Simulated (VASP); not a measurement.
Write the native input for VASP 6.6.1 that does the following.

| Property | Result |
| --- | --- |
| Task | relaxation of cell and atoms |
| Functional | PBE |
| Potentials or basis | VASP PAW PBE potentials, release 64 (Nd_3, Pb_d, I), 4f in core |
| Cutoff | 500 eV |
| k mesh | 8 × 8 × 8 |
| Occupations | gaussian, width 0.1 eV |
| Spin | no spin polarisation |
| Dipole correction | no |
| Further INCAR settings | ALGO = Normal; EDIFF = 1e-07; IBRION = 2; EDIFFG = -0.01; NSW = 100; ISIF = 3 |

The structure of NdPbI4 lies in POSCAR:

```
NdPbI4
1.0
    0.0000000000      4.7623876300      4.7623876300
    4.7623876300      0.0000000000      4.7623876300
    4.7623876300      4.7623876300      0.0000000000
Nd Pb I
1 1 4
Direct
    0.7500000000      0.7500000000      0.7500000000
    0.0000000000      0.0000000000      0.0000000000
    0.8715489800      0.3761503400      0.3761503400
    0.3761503400      0.3761503400      0.3761503400
    0.3761503400      0.8715489800      0.3761503400
    0.3761503400      0.3761503400      0.8715489800
```

The cell was generated, and may not be a known phase.

The input as run:

INCAR

```
SYSTEM = NdPbI4
ALGO = Normal
EDIFF = 1E-7
EDIFFG = -0.01
ENCUT = 500
GGA = PE
GGA_COMPAT = .FALSE.
IBRION = 2
ISIF = 3
ISMEAR = 0
LASPH = .TRUE.
LCHARG = .FALSE.
LMAXMIX = 6
LREAL = .FALSE.
LWAVE = .FALSE.
NELM = 200
NELMIN = 4
NSW = 100
PREC = Accurate
SIGMA = 0.1
```

KPOINTS

```
k-points
0
G
  8 8 8
  0 0 0
```

Potentials or basis: VASP PAW PBE potentials, release 64 (Nd_3, Pb_d, I), 4f in core.

Run with:

```console
$ cat potpaw_PBE.64/Nd_3/POTCAR potpaw_PBE.64/Pb_d/POTCAR potpaw_PBE.64/I/POTCAR > POTCAR
$ mpirun -np 1 vasp_std > vasp.out
```

It gave:

```json
{
 "Relaxed volume": "37.71 Å³/atom",
 "Relaxed cell": "a = 6.840 Å, b = 6.840 Å, c = 6.840 Å, α = 60.00°, β = 60.00°, γ = 60.00°",
 "Space group after relaxing (to 0.1 Å)": "F-43m (No. 216)",
 "Energy gained by relaxing": "7.5 meV/atom",
 "Ionic steps": "6",
 "Pressure after relaxing": "0.0 GPa",
 "Band gap on the k mesh": "zero (an odd number of electrons rules out a gap without spin polarisation)"
}
```

Caveat: spin-orbit coupling is left out, which moves the levels of the heavy elements; the 4f electrons are frozen in the core, so they carry no moment and show no levels; an odd number of electrons without spin polarisation forces a metal; a magnetic or distorted state may lie lower; the run has no spin polarisation.

It took 12 min on 1 thread of Intel(R) Xeon(R) 6975P-C (Granite Rapids), with other jobs on the host, peak memory 0.5 GiB.
